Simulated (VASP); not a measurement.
A run of VASP 6.6.1 is set up as follows.

INCAR

```
SYSTEM = BN
ALGO     = Normal         ! electronic algorithm
EDIFF    = 1E-7           ! SCF threshold, eV
EDIFFG   = -0.01          ! ionic threshold
ENCUT    = 600            ! plane-wave cutoff, eV
GGA      = PE             ! functional
GGA_COMPAT= .False.      
IBRION   = 2              ! ionic algorithm
ISIF     = 4              ! what is computed and relaxed
ISMEAR   = 0              ! smearing method
IVDW     = 12             ! dispersion correction
LASPH    = .True.         ! aspherical terms in the spheres
LCHARG   = .False.        ! write CHGCAR
LREAL    = .False.        ! projectors in reciprocal space
LWAVE    = .False.        ! write WAVECAR
NELM     = 120            ! most SCF steps
NELMIN   = 4            
NSW      = 50             ! ionic steps
PREC     = Accurate       ! precision mode
SIGMA    = 0.02           ! smearing width, eV
```

The input KPOINTS:

```
k-points
0
Gamma
  12 12 4
  0 0 0
```

File POSCAR:

```
BN
1.0
    2.4778434454      0.0000000000      0.0000000000
   -1.2389217227      2.1458753703      0.0000000000
    0.0000000000      0.0000000000      6.3666550100
B N
2 2
Direct
    0.3333333333      0.6666666667      0.2500000000
    0.6666666667      0.3333333333      0.7500000000
    0.3333333333      0.6666666667      0.7500000000
    0.6666666667      0.3333333333      0.2500000000
```

Potentials or basis: VASP PAW PBE potentials, release 64 (B, N).

Command:

```sh
$ cat potpaw_PBE.64/B/POTCAR potpaw_PBE.64/N/POTCAR > POTCAR
$ mpirun -np 1 vasp_std > vasp.out
```

(1) What does it give for the dispersion energy per atom?

(2) What does it give for the band gap on the k mesh?

Answers

(1) -0.152 eV.

(2) 4.14 eV (least direct gap 4.49 eV).

Cost: the PBE+D3(BJ) cell relaxation behind this (4 atoms in its input) took 55 s of wall time on one MPI rank of Intel Xeon 8481C. The host was shared with other jobs, which can slow a run.
